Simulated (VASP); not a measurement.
# MgF2 (P4_2/mnm) in VASP: a series of runs

MgF2 is run at these levels: LDA; tasks: electric field gradients.

All numbers are computed with VASP 6.6.1; they aren't measurements. Logs are shortened: lines on timing, memory, paths and dates and some standing lists are left out, and cuts for length are marked.

## 1. The cell of the first run

It takes space group P4_2/mnm (No. 136, tetragonal). Conventional cell: a = 4.527 Å, b = 4.527 Å, c = 2.954 Å, α = 90.00°, β = 90.00°, γ = 90.00°. Mg (site symmetry mmm) has 6 F at 1.94 Å within 2.6 Å. Within 2.6 Å of F (site symmetry m2m) lie 3 Mg at 1.94 Å and 1 F at 2.52 Å.

## 2. Electric field gradients, LDA (10.09 Å³/atom)

INCAR reads:

```
PREC = Accurate
ENCUT = 620
EDIFF = 1E-8
ISMEAR = -1
SIGMA = 0.02
LREAL = F
LASPH = T
NELM = 120
ALGO = Normal
ISIF = 2
LWAVE = F
LCHARG = F
GGA = CA
LEFG = T
NBANDS = 33
GGA_COMPAT = F
```

KPOINTS reads:

```
regular mesh
0
Gamma
  5 5 7
```

POSCAR reads:

```
MgF2
1.0
    4.5269612842      0.0000000000      0.0000000000
    0.0000000000      4.5269612842      0.0000000000
    0.0000000000      0.0000000000      2.9543337453
Mg F
2 4
Direct
    0.0000000000      0.0000000000      0.0000000000
    0.5000000000      0.5000000000      0.5000000000
    0.3028000000      0.3028000000      0.0000000000
    0.1972000000      0.8028000000      0.5000000000
    0.6972000000      0.6972000000      0.0000000000
    0.8028000000      0.1972000000      0.5000000000
```

Potentials or basis: VASP PAW LDA potentials, release 64 (Mg_sv, F).

Launch:

```
cat potpaw_LDA.64/Mg_sv/POTCAR potpaw_LDA.64/F/POTCAR > POTCAR
mpirun -np 1 vasp_std > vasp.out
```

OUTCAR:

```text
PREC = Accurate
   ENCUT = 620
   EDIFF = 1E-8
   ISMEAR = -1
   LREAL = F
   LASPH = T
   NELM = 120
   ISIF = 2
   GGA = CA

 ion  position               nearest neighbor table
   1  0.000  0.000  0.000-   3 1.94   5 1.94   4 1.94   6 1.94   4 1.94   6 1.94
   2  0.500  0.500  0.500-   4 1.94   6 1.94   5 1.94   3 1.94   3 1.94   5 1.94
   3  0.303  0.303  0.000-   1 1.94   2 1.94   2 1.94
   4  0.197  0.803  0.500-   2 1.94   1 1.94   1 1.94
   5  0.697  0.697  0.000-   1 1.94   2 1.94   2 1.94
   6  0.803  0.197  0.500-   2 1.94   1 1.94   1 1.94

  LATTYP: Found a simple tetragonal cell.
 ALAT       =     4.5269612842
 C/A-ratio  =     0.6526085734

  Lattice vectors:

 A1 = (   4.5269612842,   0.0000000000,   0.0000000000)
 A2 = (   0.0000000000,   4.5269612842,   0.0000000000)
 A3 = (   0.0000000000,   0.0000000000,   2.9543337453)

Analysis of symmetry for initial positions (statically):
=====================================================================
 Subroutine PRICEL returns:
 Original cell was already a primitive cell.

 Routine SETGRP: Setting up the symmetry group for a
 simple tetragonal supercell.

 Subroutine GETGRP returns: Found 16 space group operations
 (whereof  8 operations were pure point group operations)
 out of a pool of 16 trial point group operations.

The static configuration has the point symmetry D_2h.
 The point group associated with its full space group is D_4h.

Analysis of symmetry for dynamics (positions and initial velocities):
=====================================================================
 Subroutine PRICEL returns:
 Original cell was already a primitive cell.

 Routine SETGRP: Setting up the symmetry group for a
 simple tetragonal supercell.

 Subroutine GETGRP returns: Found 16 space group operations
 (whereof  8 operations were pure point group operations)
 out of a pool of 16 trial point group operations.

The dynamic configuration has the point symmetry D_2h.
 The point group associated with its full space group is D_4h.

 Subroutine INISYM returns: Found 16 space group operations
 (whereof  8 operations are pure point group operations),
 and found     1 'primitive' translations

----------------------------------------------------------------------------------------

                                     Primitive cell

  volume of cell :      60.5443

  direct lattice vectors                    reciprocal lattice vectors
     4.526961284  0.000000000  0.000000000     0.220898730  0.000000000  0.000000000
     0.000000000  4.526961284  0.000000000     0.000000000  0.220898730  0.000000000
     0.000000000  0.000000000  2.954333745     0.000000000  0.000000000  0.338485793

  length of vectors
     4.526961284  4.526961284  2.954333745     0.220898730  0.220898730  0.338485793

  position of ions in fractional coordinates (direct lattice)
     0.000000000  0.000000000  0.000000000
     0.500000000  0.500000000  0.500000000
     0.302800000  0.302800000  0.000000000
     0.197200000  0.802800000  0.500000000
     0.697200000  0.697200000  0.000000000
     0.802800000  0.197200000  0.500000000

  ion indices of the primitive-cell ions
   primitive index   ion index
                 1           1
                 2           2
                 3           3
                 4           4
                 5           5
                 6           6

----------------------------------------------------------------------------------------

 KPOINTS: regular mesh

Automatic generation of k-mesh.
 Grid dimensions read from file:
 generate k-points for:    5    5    7

 Generating k-lattice:

  Cartesian coordinates                     Fractional coordinates (reciprocal lattice)
     0.044179746  0.000000000  0.000000000     0.200000000  0.000000000  0.000000000
     0.000000000  0.044179746  0.000000000     0.000000000  0.200000000  0.000000000
     0.000000000  0.000000000  0.048355113     0.000000000  0.000000000  0.142857143

  Length of vectors
     0.044179746  0.044179746  0.048355113

  Shift w.r.t. Gamma in fractional coordinates (k-lattice)
     0.000000000  0.000000000  0.000000000

 Subroutine IBZKPT returns following result:
 ===========================================

 Found     24 irreducible k-points:

 Following reciprocal coordinates:
            Coordinates               Weight
  0.000000  0.000000  0.000000      1.000000
  0.200000  0.000000  0.000000      4.000000
  0.400000  0.000000  0.000000      4.000000
  0.200000  0.200000  0.000000      4.000000
  0.400000  0.200000  0.000000      8.000000
  0.400000  0.400000  0.000000      4.000000
[... 16 lines left out ...]
  0.400000  0.200000  0.428571     16.000000
  0.400000  0.400000  0.428571      8.000000
   k-points           NKPTS =     24   k-points in BZ     NKDIM =     24   number of bands    NBANDS=     33
   number of dos      NEDOS =    301   number of ions     NIONS =      6
   total plane-waves  NPLWV =  38400
   dimension x,y,z NGX =    40 NGY =   40 NGZ =   24
   dimension x,y,z NGXF=    80 NGYF=   80 NGZF=   48
   ions per type =               2   4
   NGX,Y,Z   is equivalent  to a cutoff of  14.69, 14.69, 13.51 a.u.
   NGXF,Y,Z  is equivalent  to a cutoff of  29.38, 29.38, 27.01 a.u.
 SYSTEM =  unknown system
   PREC   = accura    normal or accurate (medium, high low for compatibility)
   ISTART =      0    job   : 0-new  1-cont  2-samecut
   ICHARG =      2    charge: 1-file 2-atom 10-const
   ISPIN  =      1    spin polarized calculation?
   LNONCOLLINEAR =      F non collinear calculations
   LSORBIT =      F    spin-orbit coupling
   LASPH  =      T    aspherical Exc in radial PAW
   ENCUT  =  620.0 eV  45.57 Ry    6.75 a.u.   9.19  9.19  6.00*2*pi/ulx,y,z
   NELM   =    120;   NELMIN=  2; NELMDL= -5     # of ELM steps
   EDIFF  = 0.1E-07   stopping-criterion for ELM
   LREAL  =      F    real-space projection
   EDIFFG = 0.1E-06   stopping-criterion for IOM
   NSW    =      0    number of steps for IOM
   IBRION =     -1    ionic relax: 0-MD 1-quasi-New 2-CG
   NFREE  =      0    steps in history (QN), initial steepest desc. (CG)
   ISIF   =      2    stress and relaxation
   ISYM   =      2    0-nonsym 1-usesym 2-fastsym
   POTIM  = 0.5000    time-step for ionic-motion
   TEBEG  =    0.0;   TEEND  =   0.0 temperature during run
   PSTRESS=    0.0 pullay stress
   NELECT =      48.0000    total number of electrons
   NUPDOWN=      -1.0000    fix difference up-down
   EMIN   =  10.00;   EMAX   =-10.00  energy-range for DOS
   EFERMI =   0.00;   METHOD = LEGACY
   ISMEAR =    -1;   SIGMA  =   0.02  broadening in eV -4-tet -1-fermi 0-gaus
   EFERMI_NEDOS =   21; number of points for ismear=-14 and -15
   IALGO  =     38    algorithm
   IMIX   =      4    mixing-type and parameters
     AMIX     =   0.40;   BMIX     =  1.00
     AMIX_MAG =   1.60;   BMIX_MAG =  1.00
  volume/ion in A,a.u.               =      10.09        68.10
  Fermi-wavevector in a.u.,A,eV,Ry     =   1.515180  2.863275 31.235850  2.295770
  Thomas-Fermi vector in A             =   2.624738
   LORBIT       =      0    0 simple, 1 ext, 2 COOP (PROOUT), +10 PAW based schemes
   GGA     = CA    functional components
   LHFCALC =     F    Hartree Fock is set to
   AEXX    =    0.0000 exact exchange contribution
   IVDW    =     0    specifies the selected vdW correction
   LEPSILON=     F    determine dielectric tensor
   LRPA    =     F    only Hartree local field effects (RPA)
 non-spin polarized calculation
  energy-cutoff  :      620.00
  volume of cell :       60.54
 maximum number of plane-waves:      2139
 NGX is ok and might be reduce to    40
   NGX = 19   NGY = 19   NGZ = 11

 number of electron      47.9999942 magnetization

 Free energy of the ion-electron system (eV)
  ---------------------------------------------------
  ext. energy  EPLUGINS =         0.00000000
  ---------------------------------------------------
  free energy    TOTEN  =       -34.54412081 eV

  energy without entropy =      -34.54412081  energy(sigma->0) =      -34.54412081

 E-fermi :  -0.9108     XC(G=0): -11.0524

 val. band max:       -1.2947157112   @ k =   0.0000   0.0000   0.0000
 cond. band min:       6.0356706380   @ k =   0.0000   0.0000   0.0000
 fundamental gap:      7.3303863492
 Fermi energy:        -0.9107784509

 k-point     1 :       0.0000    0.0000    0.0000
  band No.  band energies     occupation
      1     -70.8061      2.00000
      2     -70.8043      2.00000
      3     -38.3414      2.00000
      4     -38.3414      2.00000
      5     -38.3109      2.00000
      6     -38.3109      2.00000
[... 25 lines left out ...]
     32      17.6463      0.00000
     33      17.6463      0.00000

 k-point     2 :       0.2000    0.0000    0.0000
  band No.  band energies     occupation
      1     -70.8058      2.00000
      2     -70.8045      2.00000
      3     -38.3392      2.00000
      4     -38.3392      2.00000
      5     -38.3132      2.00000
      6     -38.3130      2.00000
[... 25 lines left out ...]
     32      17.2473      0.00000
     33      17.6550      0.00000
[... 754 lines left out ...]
     32      15.1513      0.00000
     33      15.8720      0.00000

 k-point    24 :       0.4000    0.4000    0.4286
  band No.  band energies     occupation
      1     -70.8012      2.00000
      2     -70.8012      2.00000
      3     -38.3761      2.00000
      4     -38.3754      2.00000
      5     -38.3196      2.00000
      6     -38.3189      2.00000
[... 25 lines left out ...]
     32      14.7948      0.00000
     33      16.2540      0.00000

------------------------ aborting loop because EDIFF is reached ----------------------------------------

  FORCE on cell =-STRESS in cart. coord.  units (eV):
  Direction    XX          YY          ZZ          XY          YZ          ZX
  --------------------------------------------------------------------------------------
  -------------------------------------------------------------------------------------
  Total        1.1731222      1.1731222      2.2382389      0.0000000      0.0000000      0.0000000
  in kB       31.0442177     31.0442177     59.2302961      0.0000000      0.0000000      0.0000000
  external PRESSURE =      40.4395772 kB  Pullay stress =       0.0000000 kB

 VOLUME and BASIS-vectors are now :
 -----------------------------------------------------------------------------
  energy-cutoff  :      620.00
  volume of cell :       60.54
      direct lattice vectors                 reciprocal lattice vectors
     4.526961284  0.000000000  0.000000000     0.220898730  0.000000000  0.000000000
     0.000000000  4.526961284  0.000000000     0.000000000  0.220898730  0.000000000
     0.000000000  0.000000000  2.954333745     0.000000000  0.000000000  0.338485793

 POSITION                                       TOTAL-FORCE (eV/Angst)
 -----------------------------------------------------------------------------------
      0.00000      0.00000      0.00000         0.000000      0.000000      0.000000
      2.26348      2.26348      1.47717         0.000000      0.000000      0.000000
      1.37076      1.37076      0.00000        -0.068830     -0.068830     -0.000000
      0.89272      3.63424      1.47717         0.068830     -0.068830     -0.000000
      3.15620      3.15620      0.00000         0.068830      0.068830      0.000000
      3.63424      0.89272      1.47717        -0.068830      0.068830      0.000000
 -----------------------------------------------------------------------------------
    total drift:                                0.000000     -0.000000     -0.000000

  FREE ENERGIE OF THE ION-ELECTRON SYSTEM (eV)
  ---------------------------------------------------
  free  energy   TOTEN  =       -34.5441208096 eV

  energy  without entropy=      -34.5441208095  energy(sigma->0) =      -34.54412081

 Electric field gradients (V/A^2)
---------------------------------------------------------------------
 ion       V_xx      V_yy      V_zz      V_xy      V_xz      V_yz
---------------------------------------------------------------------
   1       2.493     2.493    -4.986    -4.159     0.000    -0.000
   2       2.493     2.493    -4.986     4.159    -0.000    -0.000
   3      -7.340    -7.340    14.679    36.954    -0.000    -0.000
   4      -7.340    -7.340    14.679   -36.954    -0.000    -0.000
   5      -7.340    -7.340    14.679    36.954     0.000     0.000
   6      -7.340    -7.340    14.679   -36.954     0.000    -0.000
---------------------------------------------------------------------

 Electric field gradients after diagonalization (V/A^2)
 (convention: |V_zz| > |V_xx| > |V_yy|)
----------------------------------------------------------------------
 ion       V_xx      V_yy      V_zz     asymmetry (V_yy - V_xx)/ V_zz
----------------------------------------------------------------------
   1      -4.986    -1.667     6.652       0.499
   2      -4.986    -1.667     6.652       0.499
   3      29.614    14.679   -44.293       0.337
   4      29.614    14.679   -44.293       0.337
   5      29.614    14.679   -44.293       0.337
   6      29.614    14.679   -44.293       0.337
----------------------------------------------------------------------

           NMR quadrupolar parameters

 Cq : quadrupolar parameter    Cq=e*Q*V_zz/h
 eta: asymmetry parameters     (V_yy - V_xx)/ V_zz
 Q  : nuclear electric quadrupole moment in mb (millibarn)
----------------------------------------------------------------------
 ion       Cq(MHz)       eta       Q (mb)
----------------------------------------------------------------------
   1       0.016       0.499       1.000
   2       0.016       0.499       1.000
   3      -0.107       0.337       1.000
   4      -0.107       0.337       1.000
   5      -0.107       0.337       1.000
   6      -0.107       0.337       1.000
----------------------------------------------------------------------
```

Wall time 44 s (1 thread of AMD EPYC 7R13 (Zen 3), shared host); peak memory 0.15 GiB.

What came out:

* Free energy: -34.5441 eV
* Pressure: 4.0 GPa
* Largest force: 0.097 eV/Å
* Band gap on the k mesh: 7.33 eV
* Largest electric field gradient by atom: Mg +6.7; F -44.3 V/Å²

Forces in eV/Å, atoms in the order of the input:
```
Mg   0.000  0.000  0.000
Mg   0.000  0.000  0.000
F   -0.069 -0.069  0.000
F    0.069 -0.069  0.000
F    0.069  0.069  0.000
F   -0.069  0.069  0.000
```

Stress tensor (GPa, compression positive):
```
3.10 0.00 0.00
0.00 3.10 0.00
0.00 0.00 5.92
```

Levels at points of the mesh, in eV from the valence-band top:
```csv
k point,band 22,band 23,band 24,band 25,band 26,band 27
"(0.00, 0.00, 0.00)",-0.35,-0.35,0.00,7.33,12.38,12.38
```

Electric field gradients, principal values (V/Å²):
```
atom   least  middle  greatest (by size)
1 Mg  -1.667  -4.986               6.652
2 Mg  -1.667  -4.986               6.652
 3 F  14.679  29.614             -44.293
 4 F  14.679  29.614             -44.293
 5 F  14.679  29.614             -44.293
 6 F  14.679  29.614             -44.293
```

Caveat: the cell stands under pressure; without QUAD_EFG the Cq values of the log hold for a quadrupole moment of 1 mb, not for the nuclei.

(Continued in part 2 of 2.)
